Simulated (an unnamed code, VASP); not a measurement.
## One calculation of MoS2, two programs

The input INCAR:

```
SYSTEM = MoS2
PREC     = Accurate       ! precision mode
ENCUT    = 520            ! plane-wave cutoff, eV
EDIFF    = 1E-7           ! SCF threshold, eV
ISMEAR   = 0              ! smearing method
SIGMA    = 0.015          ! smearing width, eV
LREAL    = .False.        ! projectors in reciprocal space
LASPH    = .True.         ! aspherical terms in the spheres
NELM     = 60             ! most SCF steps
ALGO     = Normal         ! electronic algorithm
ISIF     = 2              ! what is computed and relaxed
LWAVE    = .False.        ! write WAVECAR
LCHARG   = .False.        ! write CHGCAR
GGA      = PE             ! functional
NBANDS   = 35             ! bands
```

Contents of KPOINTS:

```
regular mesh
0
Gamma
  10 10 2
  0 0 0
```

File POSCAR:

```
MoS2
1.0
    3.1845414560      0.0000000000      0.0000000000
   -1.5922707280      2.7578938003      0.0000000000
    0.0000000000      0.0000000000     21.6705347200
Mo S
2 4
Direct
    0.3333333333      0.6666666667      0.8511602300
    0.6666666667      0.3333333333      0.1488397700
    0.6666666667      0.3333333333      0.7796253900
    0.3333333333      0.6666666667      0.0772510000
    0.6666666667      0.3333333333      0.9227490000
    0.3333333333      0.6666666667      0.2203746100
```

File input.yaml:

```yaml
crystal:
  lattice:
    - [3.184541456, 0.0, 0.0]
    - [-1.592270728, 2.7578938003, 0.0]
    - [0.0, 0.0, 21.67053472]
  atoms:
    - { symbol: Mo, position: [0.3333333333, 0.6666666667, 0.85116023] }
    - { symbol: Mo, position: [0.6666666667, 0.3333333333, 0.14883977] }
    - { symbol: S, position: [0.6666666667, 0.3333333333, 0.77962539] }
    - { symbol: S, position: [0.3333333333, 0.6666666667, 0.077251] }
    - { symbol: S, position: [0.6666666667, 0.3333333333, 0.922749] }
    - { symbol: S, position: [0.3333333333, 0.6666666667, 0.22037461] }
hamiltonian:
  xc: pbe
  pseudopotentials: { kind: paw }
kpoints:
  mp_grid: { grid: [10, 10, 2] }
scf:
  occupations: { method: gaussian, width: 0.015 }
output:
  forces: true
  stress: true
  eigenvalues: true
```

Alike in both runs: task single point; functional PBE; k mesh 10 × 10 × 2; occupations gaussian, width 0.015 eV; no spin polarisation.

|  | VASP | unnamed code |
| --- | --- | --- |
| version | VASP 6.6.1 | unnamed code |
| potentials or method | VASP PAW PBE potentials, release 64 (Mo_sv, S) | unnamed-code PAW |
| plane-wave cutoff (eV) | 520 | 420 |
| valence electrons in the cell | 52 | 52 |

|  | VASP | unnamed code | unnamed code less VASP |
| --- | --- | --- | --- |
| gap on the k mesh at the Fermi level (eV) | 1.40 | 1.38 | -0.015 |
| least direct gap on the mesh (eV) | 1.89 | 1.89 | -0.004 |
| rms of the force components (eV/Å) | 0.091 | 0.097 | +0.0059 |

Atom by atom the forces differ by 0.006 eV/Å (rms over components). The functional is the same, so the differences come from potentials, cutoffs and numerics.

Time and hardware:

|  | VASP | unnamed code |
| --- | --- | --- |
| wall time | not given | 11 s |
| run on | 1 core | 2 threads |
| processor | Intel Xeon 6975P-C (Granite Rapids) | Intel Xeon at 2.5 GHz (Skylake/Cascade Lake) |
| launch command | `mpirun -np 1 vasp_std > vasp.out` | `dft run input.yaml --threads 2 --pin off --max-ram 5632MiB --backend cpu --events-out ev --progress --plain --runs-dir out` |

Each run was timed once on a shared host, so it is rough. A run may also have computed things that aren't shown. The unnamed code was a development build.
